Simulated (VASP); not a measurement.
# Co3H (Pm-3m) in VASP: single point with PBE

Aim: the single point of Co3H with PBE.

Program: VASP 6.6.1. These are calculated values, not measurements. Logs are shortened: lines on timing, memory, paths and dates and some standing lists are left out, and cuts for length are marked.

### Step 1. The cell of the first run

The structure is cubic, space group Pm-3m (No. 221). Conventional cell: a = 3.323 Å, b = 3.323 Å, c = 3.323 Å, α = 90.00°, β = 90.00°, γ = 90.00°. Within 3.1 Å of H (site symmetry m-3m) lie 12 Co at 2.35 Å. Within 3.1 Å of Co (site symmetry 4/mmm) lie 4 H at 2.35 Å and 8 Co at 2.35 Å.

### Step 2. Single point, PBE, collinear spin, ferromagnetic start

INCAR reads:

```
ALGO     = Normal         # electronic algorithm
EDIFF    = 1E-6           # SCF threshold, eV
ENCUT    = 600            # plane-wave cutoff, eV
GGA      = PE             # functional
GGA_COMPAT= False        
ISIF     = 2              # what is computed and relaxed
ISMEAR   = -1             # smearing method
ISPIN    = 2              # spin polarisation
LASPH    = True           # aspherical terms in the spheres
LCHARG   = False          # write CHGCAR
LMAXMIX  = 4              # l up to which the mixer works
LORBIT   = 11             # projections on sites
LREAL    = False          # projectors in reciprocal space
LWAVE    = False          # write WAVECAR
MAGMOM   = 0 1.7 1.7 1.7  # initial moments
NBANDS   = 26             # bands
NELM     = 200            # most SCF steps
PREC     = Accurate       # precision mode
SIGMA    = 0.1            # smearing width, eV
```

KPOINTS reads:

```
k-points
0
Gamma
  5 5 5
```

POSCAR reads:

```
Co3H
1.0
    3.3232880000      0.0000000000      0.0000000000
    0.0000000000      3.3232880000      0.0000000000
    0.0000000000      0.0000000000      3.3232880000
H Co
1 3
Direct
    0.0000000000      0.0000000000      0.0000000000
    0.5000000000      0.5000000000      0.0000000000
    0.5000000000      0.0000000000      0.5000000000
    0.0000000000      0.5000000000      0.5000000000
```

Potentials or basis: VASP PAW PBE potentials, release 64 (H, Co).

The run is started by

```
$ cat potpaw_PBE.64/H/POTCAR potpaw_PBE.64/Co/POTCAR > POTCAR
$ mpirun -np 1 vasp_std > vasp.out
```

OUTCAR:

```text
EDIFF = 1E-6
   ENCUT = 600
   GGA = PE
   ISIF = 2
   ISMEAR = -1
   ISPIN = 2
   LASPH = True
   LORBIT = 11
   LREAL = False
   NELM = 200
   PREC = Accurate

 ion  position               nearest neighbor table
   1  0.000  0.000  0.000-
   2  0.500  0.500  0.000-   3 2.35   4 2.35   3 2.35   4 2.35   3 2.35   3 2.35   4 2.35   4 2.35

   3  0.500  0.000  0.500-   2 2.35   4 2.35   2 2.35   2 2.35   4 2.35   2 2.35   4 2.35   4 2.35

   4  0.000  0.500  0.500-   2 2.35   3 2.35   2 2.35   3 2.35   2 2.35   3 2.35   2 2.35   3 2.35

  LATTYP: Found a simple cubic cell.
 ALAT       =     3.3232880000

  Lattice vectors:

 A1 = (   3.3232880000,   0.0000000000,   0.0000000000)
 A2 = (   0.0000000000,   3.3232880000,   0.0000000000)
 A3 = (   0.0000000000,   0.0000000000,   3.3232880000)

Analysis of symmetry for initial positions (statically):
=====================================================================
 Subroutine PRICEL returns:
 Original cell was already a primitive cell.

 Routine SETGRP: Setting up the symmetry group for a
 simple cubic supercell.

 Subroutine GETGRP returns: Found 48 space group operations
 (whereof 48 operations were pure point group operations)
 out of a pool of 48 trial point group operations.

The static configuration has the point symmetry O_h .

Analysis of symmetry for dynamics (positions and initial velocities):
=====================================================================
 Subroutine PRICEL returns:
 Original cell was already a primitive cell.

 Routine SETGRP: Setting up the symmetry group for a
 simple cubic supercell.

 Subroutine GETGRP returns: Found 48 space group operations
 (whereof 48 operations were pure point group operations)
 out of a pool of 48 trial point group operations.

The dynamic configuration has the point symmetry O_h .

Analysis of structural, dynamic, and magnetic symmetry:
=====================================================================
 Subroutine PRICEL returns:
 Original cell was already a primitive cell.

 Routine SETGRP: Setting up the symmetry group for a
 simple cubic supercell.

 Subroutine GETGRP returns: Found 48 space group operations
 (whereof 48 operations were pure point group operations)
 out of a pool of 48 trial point group operations.

The overall configuration has the point symmetry O_h .

 Subroutine INISYM returns: Found 48 space group operations
 (whereof 48 operations are pure point group operations),
 and found     1 'primitive' translations

----------------------------------------------------------------------------------------

                                     Primitive cell

  volume of cell :      36.7032

  direct lattice vectors                    reciprocal lattice vectors
     3.323288000  0.000000000  0.000000000     0.300906813  0.000000000  0.000000000
     0.000000000  3.323288000  0.000000000     0.000000000  0.300906813  0.000000000
     0.000000000  0.000000000  3.323288000     0.000000000  0.000000000  0.300906813

  length of vectors
     3.323288000  3.323288000  3.323288000     0.300906813  0.300906813  0.300906813

  position of ions in fractional coordinates (direct lattice)
     0.000000000  0.000000000  0.000000000
     0.500000000  0.500000000  0.000000000
     0.500000000  0.000000000  0.500000000
     0.000000000  0.500000000  0.500000000

  ion indices of the primitive-cell ions
   primitive index   ion index
                 1           1
                 2           2
                 3           3
                 4           4

----------------------------------------------------------------------------------------

 KPOINTS: k-points

Automatic generation of k-mesh.
 Grid dimensions read from file:
 generate k-points for:    5    5    5

 Generating k-lattice:

  Cartesian coordinates                     Fractional coordinates (reciprocal lattice)
     0.060181363  0.000000000  0.000000000     0.200000000  0.000000000  0.000000000
     0.000000000  0.060181363  0.000000000     0.000000000  0.200000000  0.000000000
     0.000000000  0.000000000  0.060181363     0.000000000  0.000000000  0.200000000

  Length of vectors
     0.060181363  0.060181363  0.060181363

  Shift w.r.t. Gamma in fractional coordinates (k-lattice)
     0.000000000  0.000000000  0.000000000

 Subroutine IBZKPT returns following result:
 ===========================================

 Found     10 irreducible k-points:

 Following reciprocal coordinates:
            Coordinates               Weight
  0.000000  0.000000  0.000000      1.000000
  0.200000  0.000000  0.000000      6.000000
  0.400000  0.000000  0.000000      6.000000
  0.200000  0.200000  0.000000     12.000000
  0.400000  0.200000  0.000000     24.000000
  0.400000  0.400000  0.000000     12.000000
  0.200000  0.200000  0.200000      8.000000
  0.400000  0.200000  0.200000     24.000000
  0.400000  0.400000  0.200000     24.000000
  0.400000  0.400000  0.400000      8.000000
   k-points           NKPTS =     10   k-points in BZ     NKDIM =     10   number of bands    NBANDS=     26
   number of dos      NEDOS =    301   number of ions     NIONS =      4
   total plane-waves  NPLWV =  21952
   dimension x,y,z NGX =    28 NGY =   28 NGZ =   28
   dimension x,y,z NGXF=    56 NGYF=   56 NGZF=   56
   ions per type =               1   3
   NGX,Y,Z   is equivalent  to a cutoff of  14.01, 14.01, 14.01 a.u.
   NGXF,Y,Z  is equivalent  to a cutoff of  28.01, 28.01, 28.01 a.u.
 SYSTEM =  unknown system
   PREC   = accura    normal or accurate (medium, high low for compatibility)
   ISTART =      0    job   : 0-new  1-cont  2-samecut
   ICHARG =      2    charge: 1-file 2-atom 10-const
   ISPIN  =      2    spin polarized calculation?
   LNONCOLLINEAR =      F non collinear calculations
   LSORBIT =      F    spin-orbit coupling
   LASPH  =      T    aspherical Exc in radial PAW
   ENCUT  =  600.0 eV  44.10 Ry    6.64 a.u.   6.64  6.64  6.64*2*pi/ulx,y,z
   NELM   =    200;   NELMIN=  2; NELMDL= -5     # of ELM steps
   EDIFF  = 0.1E-05   stopping-criterion for ELM
   LREAL  =      F    real-space projection
   EDIFFG = 0.1E-04   stopping-criterion for IOM
   NSW    =      0    number of steps for IOM
   IBRION =     -1    ionic relax: 0-MD 1-quasi-New 2-CG
   NFREE  =      0    steps in history (QN), initial steepest desc. (CG)
   ISIF   =      2    stress and relaxation
   ISYM   =      2    0-nonsym 1-usesym 2-fastsym
   POTIM  = 0.5000    time-step for ionic-motion
   TEBEG  =    0.0;   TEEND  =   0.0 temperature during run
   PSTRESS=    0.0 pullay stress
   NELECT =      28.0000    total number of electrons
   NUPDOWN=      -1.0000    fix difference up-down
   EMIN   =  10.00;   EMAX   =-10.00  energy-range for DOS
   EFERMI =   0.00;   METHOD = LEGACY
   ISMEAR =    -1;   SIGMA  =   0.10  broadening in eV -4-tet -1-fermi 0-gaus
   EFERMI_NEDOS =   21; number of points for ismear=-14 and -15
   IALGO  =     38    algorithm
   IMIX   =      4    mixing-type and parameters
     AMIX     =   0.40;   BMIX     =  1.00
     AMIX_MAG =   1.60;   BMIX_MAG =  1.00
  volume/ion in A,a.u.               =       9.18        61.92
  Fermi-wavevector in a.u.,A,eV,Ry     =   1.495867  2.826778 30.444626  2.237617
  Thomas-Fermi vector in A             =   2.607956
   LORBIT       =     11    0 simple, 1 ext, 2 COOP (PROOUT), +10 PAW based schemes
   GGA     = PE    functional components
   LHFCALC =     F    Hartree Fock is set to
   AEXX    =    0.0000 exact exchange contribution
   IVDW    =     0    specifies the selected vdW correction
   LEPSILON=     F    determine dielectric tensor
   LRPA    =     F    only Hartree local field effects (RPA)
 spin polarized calculation
  energy-cutoff  :      600.00
  volume of cell :       36.70
 maximum number of plane-waves:      1245
 NGX is ok and might be reduce to    28
   NGX = 13   NGY = 13   NGZ = 13

 number of electron      27.9999983 magnetization       5.4559351

 Free energy of the ion-electron system (eV)
  ---------------------------------------------------
  ext. energy  EPLUGINS =         0.00000000
  ---------------------------------------------------
  free energy    TOTEN  =       -22.01864567 eV

  energy without entropy =      -21.89025253  energy(sigma->0) =      -21.95444910

 E-fermi :   9.5412     XC(G=0): -12.9579

 val. band max:        9.5014428318   @ k =   0.2000   0.0000   0.0000
 cond. band min:       9.5567024063   @ k =   0.4000   0.4000   0.4000
 fundamental gap:      0.0552595744
 Fermi energy:         9.5412301473

 spin component 1

 k-point     1 :       0.0000    0.0000    0.0000
  band No.  band energies     occupation
      1      -0.4732      1.00000
      2       2.8949      1.00000
      3       4.8857      1.00000
      4       4.8857      1.00000
      5       4.8857      1.00000
      6       5.1066      1.00000
[... 18 lines left out ...]
     25      26.2991      0.00000
     26      26.6594      0.00000

 k-point     2 :       0.2000    0.0000    0.0000
  band No.  band energies     occupation
      1       0.0811      1.00000
      2       3.1547      1.00000
      3       4.9942      1.00000
      4       5.0634      1.00000
      5       5.0936      1.00000
      6       5.0936      1.00000
[... 18 lines left out ...]
     25      24.2746      0.00000
[... 202 lines left out ...]
     25      28.2751      0.00000
     26      29.5396      0.00000

 k-point    10 :       0.4000    0.4000    0.4000
  band No.  band energies     occupation
      1       2.6957      1.00000
      2       4.3479      1.00000
      3       4.7636      1.00000
      4       4.7636      1.00000
      5       6.4101      1.00000
      6       6.4101      1.00000
[... 18 lines left out ...]
     25      32.3422      0.00000
     26      32.5651      0.00000
 Fermi energy:         9.5412301473

 spin component 2

 k-point     1 :       0.0000    0.0000    0.0000
  band No.  band energies     occupation
      1      -0.3371      1.00000
      2       4.1757      1.00000
      3       6.2857      1.00000
      4       6.2857      1.00000
      5       6.2857      1.00000
      6       6.3847      1.00000
[... 18 lines left out ...]
     25      26.4137      0.00000
     26      27.3836      0.00000

 k-point     2 :       0.2000    0.0000    0.0000
  band No.  band energies     occupation
      1       0.2179      1.00000
      2       4.3804      1.00000
      3       6.2680      1.00000
      4       6.3936      1.00000
      5       6.5016      1.00000
      6       6.5016      1.00000
[... 18 lines left out ...]
     25      24.6724      0.00000
[... 202 lines left out ...]
     25      28.7226      0.00000
     26      29.9083      0.00000

 k-point    10 :       0.4000    0.4000    0.4000
  band No.  band energies     occupation
      1       3.3933      1.00000
      2       5.3468      1.00000
      3       5.8739      1.00000
      4       5.8739      1.00000
      5       7.9755      1.00000
      6       7.9755      1.00000
[... 18 lines left out ...]
     25      32.5343      0.00000
     26      32.6401      0.00000

------------------------ aborting loop because EDIFF is reached ----------------------------------------

  FORCE on cell =-STRESS in cart. coord.  units (eV):
  Direction    XX          YY          ZZ          XY          YZ          ZX
  --------------------------------------------------------------------------------------
  -------------------------------------------------------------------------------------
  Total        3.5098368      3.5098368      3.5098368      0.0000000     -0.0000000      0.0000000
  in kB      153.2122761    153.2122761    153.2122761      0.0000000     -0.0000000      0.0000000
  external PRESSURE =     153.2122761 kB  Pullay stress =       0.0000000 kB

 VOLUME and BASIS-vectors are now :
 -----------------------------------------------------------------------------
  energy-cutoff  :      600.00
  volume of cell :       36.70
      direct lattice vectors                 reciprocal lattice vectors
     3.323288000  0.000000000  0.000000000     0.300906813  0.000000000  0.000000000
     0.000000000  3.323288000  0.000000000     0.000000000  0.300906813  0.000000000
     0.000000000  0.000000000  3.323288000     0.000000000  0.000000000  0.300906813

 POSITION                                       TOTAL-FORCE (eV/Angst)
 -----------------------------------------------------------------------------------
      0.00000      0.00000      0.00000         0.000000      0.000000      0.000000
      1.66164      1.66164      0.00000         0.000000      0.000000      0.000000
      1.66164      0.00000      1.66164         0.000000      0.000000      0.000000
      0.00000      1.66164      1.66164         0.000000      0.000000      0.000000
 -----------------------------------------------------------------------------------
    total drift:                                0.000000      0.000000      0.000000

  FREE ENERGIE OF THE ION-ELECTRON SYSTEM (eV)
  ---------------------------------------------------
  free  energy   TOTEN  =       -22.0186456674 eV

  energy  without entropy=      -21.8902525258  energy(sigma->0) =      -21.95444910

 total charge

# of ion       s       p       d       tot
------------------------------------------
    1        0.371   0.019   0.000   0.390
    2        0.519   0.527   7.312   8.358
    3        0.519   0.527   7.312   8.358
    4        0.519   0.527   7.312   8.358
--------------------------------------------------
tot          1.926   1.601  21.937  25.464

 magnetization (x)

# of ion       s       p       d       tot
------------------------------------------
    1        0.022  -0.003   0.000   0.020
    2        0.000  -0.012   1.819   1.808
    3        0.000  -0.012   1.819   1.808
    4        0.000  -0.012   1.819   1.808
--------------------------------------------------
tot          0.022  -0.039   5.458   5.442
```

It took 64 s on 1 thread of Intel Xeon 8259CL, shared host; peak memory 0.17 GiB.

Results:

- Free energy: -22.0186 eV
- Pressure: 15.3 GPa
- Net moment: 5.46 μB per cell
- Site moments: H +0.02; Co +1.81 μB
- Valence electrons inside the program's atomic spheres: H 0.39; Co 8.36

Caveat: the k points lie up to 0.38 Å⁻¹ apart.
